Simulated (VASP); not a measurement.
# GaP (F-43m) in VASP: vibrations by perturbation theory with PBE

Aim: the vibrations by perturbation theory of GaP with PBE.

Program: VASP 6.6.1. These are calculated values, not measurements. Logs are shortened: lines on timing, memory, paths and dates and some standing lists are left out, and cuts for length are marked.

## 1. The cell of the first run

Symmetry: F-43m, No. 216, cubic system. Conventional cell: a = 5.592 Å, b = 5.592 Å, c = 5.592 Å, α = 90.00°, β = 90.00°, γ = 90.00°. Within 3.2 Å of Ga (site symmetry -43m) lie 4 P at 2.42 Å. Within 3.2 Å of P (site symmetry -43m) lie 4 Ga at 2.42 Å.

## 2. Vibrations by perturbation theory, PBE

INCAR

```
PREC = Accurate
ENCUT = 500
EDIFF = 1E-8
ISMEAR = 0
SIGMA = 0.01
LREAL = F
LASPH = T
NELM = 120
ALGO = Normal
ISIF = 2
LWAVE = F
LCHARG = F
GGA = PE
IBRION = 8
NSW = 1
GGA_COMPAT = F
```

KPOINTS

```
Automatic mesh
0
Gamma
  10 10 10
```

POSCAR

```
GaP
1.0
    0.0000000000      2.7958106728      2.7958106728
    2.7958106728      0.0000000000      2.7958106728
    2.7958106728      2.7958106728      0.0000000000
Ga P
1 1
Direct
    0.0000000000      0.0000000000      0.0000000000
    0.2500000000      0.2500000000      0.2500000000
```

Potentials or basis: VASP PAW PBE potentials, release 64 (Ga_d, P).

On the command line:

```bash
$ cat potpaw_PBE.64/Ga_d/POTCAR potpaw_PBE.64/P/POTCAR > POTCAR
$ mpirun -np 1 vasp_std > vasp.out
```

OUTCAR:

```text
PREC = Accurate
   ENCUT = 500
   EDIFF = 1E-8
   ISMEAR = 0
   LREAL = F
   LASPH = T
   NELM = 120
   ISIF = 2
   GGA = PE
   IBRION = 8
   NSW = 1

 ion  position               nearest neighbor table
   1  0.000  0.000  0.000-   2 2.42   2 2.42   2 2.42   2 2.42
   2  0.250  0.250  0.250-   1 2.42   1 2.42   1 2.42   1 2.42

  LATTYP: Found a face centered cubic cell.
 ALAT       =     5.5916213456

  Lattice vectors:

 A1 = (   0.0000000000,   2.7958106728,   2.7958106728)
 A2 = (   2.7958106728,   0.0000000000,   2.7958106728)
 A3 = (   2.7958106728,   2.7958106728,   0.0000000000)

Analysis of symmetry for initial positions (statically):
=====================================================================
 Subroutine PRICEL returns:
 Original cell was already a primitive cell.

 Routine SETGRP: Setting up the symmetry group for a
 face centered cubic supercell.

 Subroutine GETGRP returns: Found 24 space group operations
 (whereof 24 operations were pure point group operations)
 out of a pool of 48 trial point group operations.

The static configuration has the point symmetry T_d .

Analysis of symmetry for dynamics (positions and initial velocities):
=====================================================================
 Subroutine PRICEL returns:
 Original cell was already a primitive cell.

 Routine SETGRP: Setting up the symmetry group for a
 face centered cubic supercell.

 Subroutine GETGRP returns: Found 24 space group operations
 (whereof 24 operations were pure point group operations)
 out of a pool of 48 trial point group operations.

The dynamic configuration has the point symmetry T_d .

 Subroutine INISYM returns: Found 24 space group operations
 (whereof 24 operations are pure point group operations),
 and found     1 'primitive' translations

----------------------------------------------------------------------------------------

                                     Primitive cell

  volume of cell :      43.7072

  direct lattice vectors                    reciprocal lattice vectors
     0.000000000  2.795810673  2.795810673    -0.178839005  0.178839005  0.178839005
     2.795810673  0.000000000  2.795810673     0.178839005 -0.178839005  0.178839005
     2.795810673  2.795810673  0.000000000     0.178839005  0.178839005 -0.178839005

  length of vectors
     3.953873371  3.953873371  3.953873371     0.309758244  0.309758244  0.309758244

  position of ions in fractional coordinates (direct lattice)
     0.000000000  0.000000000  0.000000000
     0.250000000  0.250000000  0.250000000

  ion indices of the primitive-cell ions
   primitive index   ion index
                 1           1
                 2           2

----------------------------------------------------------------------------------------

 KPOINTS: Automatic mesh

Automatic generation of k-mesh.
 Grid dimensions read from file:
 generate k-points for:   10   10   10

 Generating k-lattice:

  Cartesian coordinates                     Fractional coordinates (reciprocal lattice)
    -0.017883901  0.017883901  0.017883901     0.100000000  0.000000000  0.000000000
     0.017883901 -0.017883901  0.017883901     0.000000000  0.100000000  0.000000000
     0.017883901  0.017883901 -0.017883901     0.000000000  0.000000000  0.100000000

  Length of vectors
     0.030975824  0.030975824  0.030975824

  Shift w.r.t. Gamma in fractional coordinates (k-lattice)
     0.000000000  0.000000000  0.000000000

 Subroutine IBZKPT returns following result:
 ===========================================

 Found     47 irreducible k-points:

 Following reciprocal coordinates:
            Coordinates               Weight
  0.000000  0.000000  0.000000      1.000000
  0.100000  0.000000  0.000000      8.000000
  0.200000  0.000000  0.000000      8.000000
  0.300000  0.000000  0.000000      8.000000
  0.400000  0.000000  0.000000      8.000000
  0.500000  0.000000  0.000000      4.000000
[... 16 lines left out ...]
  0.300000  0.300000  0.000000      6.000000
  0.400000  0.300000  0.000000     24.000000
 [... further k-points ...]
   k-points           NKPTS =     47   k-points in BZ     NKDIM =     47   number of bands    NBANDS=     13
   number of dos      NEDOS =    301   number of ions     NIONS =      2
   total plane-waves  NPLWV =  27000
   dimension x,y,z NGX =    30 NGY =   30 NGZ =   30
   dimension x,y,z NGXF=    60 NGYF=   60 NGZF=   60
   ions per type =               1   1
   NGX,Y,Z   is equivalent  to a cutoff of  12.61, 12.61, 12.61 a.u.
   NGXF,Y,Z  is equivalent  to a cutoff of  25.23, 25.23, 25.23 a.u.
 SYSTEM =  unknown system
   PREC   = accura    normal or accurate (medium, high low for compatibility)
   ISTART =      0    job   : 0-new  1-cont  2-samecut
   ICHARG =      2    charge: 1-file 2-atom 10-const
   ISPIN  =      1    spin polarized calculation?
   LNONCOLLINEAR =      F non collinear calculations
   LSORBIT =      F    spin-orbit coupling
   LASPH  =      T    aspherical Exc in radial PAW
   ENCUT  =  500.0 eV  36.75 Ry    6.06 a.u.   7.21  7.21  7.21*2*pi/ulx,y,z
   NELM   =    120;   NELMIN=  2; NELMDL= -5     # of ELM steps
   EDIFF  = 0.1E-07   stopping-criterion for ELM
   LREAL  =      F    real-space projection
   EDIFFG = 0.1E-06   stopping-criterion for IOM
   NSW    =      1    number of steps for IOM
   IBRION =      8    ionic relax: 0-MD 1-quasi-New 2-CG
   NFREE  =      0    steps in history (QN), initial steepest desc. (CG)
   ISIF   =      2    stress and relaxation
   ISYM   =      2    0-nonsym 1-usesym 2-fastsym
   POTIM  = 0.5000    time-step for ionic-motion
   TEBEG  =    0.0;   TEEND  =   0.0 temperature during run
   PSTRESS=    0.0 pullay stress
   NELECT =      18.0000    total number of electrons
   NUPDOWN=      -1.0000    fix difference up-down
   EMIN   =  10.00;   EMAX   =-10.00  energy-range for DOS
   EFERMI =   0.00;   METHOD = LEGACY
   ISMEAR =     0;   SIGMA  =   0.01  broadening in eV -4-tet -1-fermi 0-gaus
   EFERMI_NEDOS =   21; number of points for ismear=-14 and -15
   IALGO  =     38    algorithm
   IMIX   =      4    mixing-type and parameters
     AMIX     =   0.40;   BMIX     =  1.00
     AMIX_MAG =   1.60;   BMIX_MAG =  1.00
  volume/ion in A,a.u.               =      21.85       147.48
  Fermi-wavevector in a.u.,A,eV,Ry     =   1.218002  2.301690 20.184627  1.483528
  Thomas-Fermi vector in A             =   2.353303
   LORBIT       =      0    0 simple, 1 ext, 2 COOP (PROOUT), +10 PAW based schemes
   GGA     = PE    functional components
   LHFCALC =     F    Hartree Fock is set to
   AEXX    =    0.0000 exact exchange contribution
   IVDW    =     0    specifies the selected vdW correction
   LEPSILON=     F    determine dielectric tensor
   LRPA    =     F    only Hartree local field effects (RPA)
 non-spin polarized calculation
 Gauss-broadening in eV      SIGMA  =   0.01
  energy-cutoff  :      500.00
  volume of cell :       43.71
 maximum number of plane-waves:      1123
 NGX is ok and might be reduce to    30

--------------------------------------- Ionic step        1  -------------------------------------------

 number of electron      18.0000014 magnetization

 Free energy of the ion-electron system (eV)
  ---------------------------------------------------
  ext. energy  EPLUGINS =         0.00000000
  ---------------------------------------------------
  free energy    TOTEN  =        -9.10710860 eV

  energy without entropy =       -9.10710860  energy(sigma->0) =       -9.10710860

 E-fermi :   3.9926     XC(G=0):  -9.4882

 val. band max:        3.9004594550   @ k =   0.0000   0.0000   0.0000
 cond. band min:       5.1032601308   @ k =   0.0000   0.0000   0.0000
 fundamental gap:      1.2028006758
 Fermi energy:         3.9925826370

 k-point     1 :       0.0000    0.0000    0.0000
  band No.  band energies     occupation
      1     -10.5409      2.00000
      2     -10.5409      2.00000
      3     -10.5409      2.00000
      4     -10.4625      2.00000
      5     -10.4625      2.00000
      6      -8.0410      2.00000
      7       3.9005      2.00000
      8       3.9005      2.00000
      9       3.9005      2.00000
     10       5.1033      0.00000
     11       7.8004      0.00000
     12       7.8004      0.00000
     13       7.8004      0.00000
[... 354 lines left out ...]
  band No.  band energies     occupation
      1     -10.6135      2.00000
      2     -10.5040      2.00000
      3     -10.5025      2.00000
      4     -10.4802      2.00000
      5     -10.4499      2.00000
      6      -6.2627      2.00000
      7      -1.3019      2.00000
      8       1.5637      2.00000
      9       1.8747      2.00000
     10       6.0086      0.00000
     11       7.0010      0.00000
     12      11.1852      0.00000
     13      11.7005      0.00000

 [... further k-points ...]

------------------------ aborting loop because EDIFF is reached ----------------------------------------

  FORCE on cell =-STRESS in cart. coord.  units (eV):
  Direction    XX          YY          ZZ          XY          YZ          ZX
  --------------------------------------------------------------------------------------
  -------------------------------------------------------------------------------------
  Total       -0.8705674     -0.8705674     -0.8705674     -0.0000000      0.0000000     -0.0000000
  in kB      -31.9124193    -31.9124193    -31.9124193     -0.0000000      0.0000000     -0.0000000
  external PRESSURE =     -31.9124193 kB  Pullay stress =       0.0000000 kB

 VOLUME and BASIS-vectors are now :
 -----------------------------------------------------------------------------
  energy-cutoff  :      500.00
  volume of cell :       43.71
      direct lattice vectors                 reciprocal lattice vectors
     0.000000000  2.795810673  2.795810673    -0.178839005  0.178839005  0.178839005
     2.795810673  0.000000000  2.795810673     0.178839005 -0.178839005  0.178839005
     2.795810673  2.795810673  0.000000000     0.178839005  0.178839005 -0.178839005

 POSITION                                       TOTAL-FORCE (eV/Angst)
 -----------------------------------------------------------------------------------
      0.00000      0.00000      0.00000         0.000000      0.000000      0.000000
      1.39791      1.39791      1.39791        -0.000000     -0.000000     -0.000000
 -----------------------------------------------------------------------------------
    total drift:                               -0.000000     -0.000000     -0.000000

  FREE ENERGIE OF THE ION-ELECTRON SYSTEM (eV)
  ---------------------------------------------------
  free  energy   TOTEN  =        -9.1071086030 eV

  energy  without entropy=       -9.1071086030  energy(sigma->0) =       -9.10710860

[... ionic steps 2 to 3 ...]

--------------------------------------- Ionic step        4  -------------------------------------------

------------------------ aborting loop because EDIFF is reached ----------------------------------------

[... ionic steps 5 to 6 ...]

--------------------------------------- Ionic step        7  -------------------------------------------

 Free energy of the ion-electron system (eV)
  ---------------------------------------------------
  ---------------------------------------------------
  free energy    TOTEN  =        -0.04771618 eV

  energy without entropy =       -0.04771618

------------------------ aborting loop because EDIFF is reached ----------------------------------------

 INTERNAL STRAIN TENSOR  FOR ION    2  DIRECTION 1   (eV/Angst):
 -----------------------------------------------------------------------------
     0.00821  0.00000  0.00000
     0.00000 -0.00230 -4.71407
     0.00000 -4.71407 -0.00230

 INTERNAL STRAIN TENSOR FOR ION    2 for displacements in x,y,z  (eV/Angst):
          X           Y           Z          XY          YZ          ZX
  --------------------------------------------------------------------------------
  x     0.00000     0.00000     0.00000     0.00000    -4.71407     0.00000
  y     0.00000     0.00000     0.00000     0.00000     0.00000    -4.71407
  z     0.00000     0.00000     0.00000    -4.71407     0.00000     0.00000

 SECOND DERIVATIVES (NOT SYMMETRIZED)
 ------------------------------------
               1X          1Y          1Z          2X          2Y          2Z
  1X    -8.345157    0.000000    0.000000    8.345157    0.000000    0.000000
  1Y     0.000000   -8.345157    0.000000    0.000000    8.345157    0.000000
  1Z     0.000000    0.000000   -8.345157    0.000000    0.000000    8.345157
  2X     8.312476    0.000000    0.000000   -8.312476    0.000000    0.000000
  2Y     0.000000    8.312476    0.000000    0.000000   -8.312476    0.000000
  2Z     0.000000    0.000000    8.312476    0.000000    0.000000   -8.312476

 Eigenvectors and eigenvalues of the dynamical matrix
 ----------------------------------------------------

   1 f  =    9.738681 THz    61.189938 2PiTHz  324.847434 cm-1    40.275931 meV
             X         Y         Z           dx          dy          dz
      0.000000  0.000000  0.000000    -0.555367    0.000000    0.000000
      1.397905  1.397905  1.397905     0.831605    0.000000    0.000000
[... 21 lines left out ...]
   6 f/i=    0.008824 THz     0.055445 2PiTHz    0.294347 cm-1     0.036494 meV
             X         Y         Z           dx          dy          dz
      0.000000  0.000000  0.000000    -0.831605    0.000000    0.000000
      1.397905  1.397905  1.397905    -0.555367    0.000000    0.000000

--------------------------------------------------------------------------------------------------------

 ELASTIC MODULI CONTR FROM IONIC RELAXATION (kBar)
 Direction    XX          YY          ZZ          XY          YZ          ZX
 --------------------------------------------------------------------------------
 XX          -0.0000      0.0000      0.0000     -0.0000      0.0000     -0.0000
 YY           0.0000     -0.0000      0.0000     -0.0000     -0.0000      0.0000
 ZZ           0.0000      0.0000     -0.0000      0.0000     -0.0000     -0.0000
 XY          -0.0000     -0.0000      0.0000    -96.3941      0.0000      0.0000
 YZ           0.0000     -0.0000     -0.0000      0.0000    -96.3941      0.0000
 ZX          -0.0000      0.0000     -0.0000      0.0000      0.0000    -96.3941
 --------------------------------------------------------------------------------
```

It took 6.5 min on 1 thread of Intel Xeon (Emerald Rapids), shared host; peak memory 0.36 GiB.

Results:

```yaml
Highest_phonon_frequency_at_Γ_LO-TO_splitting_left_out: 325 cm⁻¹
```

Phonon frequencies in cm⁻¹ (negative: imaginary):
```
              q point        frequencies
(0.000, 0.000, 0.000)  0 0 0 325 325 325
```

Caveat: the cell stands under pressure or tension, which shifts response properties.
